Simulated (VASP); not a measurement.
Crystal: RbCl.

```
CELL_PARAMETERS angstrom
0.00000 3.25203 3.25203
3.25203 0.00000 3.25203
3.25203 3.25203 0.00000
ATOMIC_POSITIONS crystal
Rb 0.00000 0.00000 0.00000
Cl 0.50000 0.50000 0.50000
```

This cell differs from its parent crystal: volume scaled by 0.98.

Base run:

* Program: VASP 6.6.1
* Functional: PBE
* Potentials or basis: VASP PAW PBE potentials, release 64 (Rb_sv, Cl)
* Cutoff: 500 eV
* k mesh: 7 × 7 × 7
* Occupations: fermi-dirac, width 0.05 eV
* Spin: no spin polarisation

Its results: band gap on the k mesh 5.11 eV, direct; pressure 1.6 GPa.

The run is repeated on the same cell with these changes: functional from PBE to PBEsol. What comes out?

Band gap on the k mesh 4.95 eV, direct; pressure 0.3 GPa.

PBEsol binds more tightly than PBE, so the same cell stands under less pressure.

Caveats: the PAW data sets were made with another functional, which shifts forces and pressure a little (some runs).

A k mesh can miss the band edges.

Wall-clock times with 2 atoms in the input: PBEsol single point, 15 s on one MPI rank of AMD EPYC 9R45 (Zen 5); PBE single point, 67 s on one MPI rank of AMD EPYC 7R13. Launch command: `mpirun -np 1 vasp_std > vasp.out`. This isn't a like-for-like benchmark. The hosts were shared with other jobs.
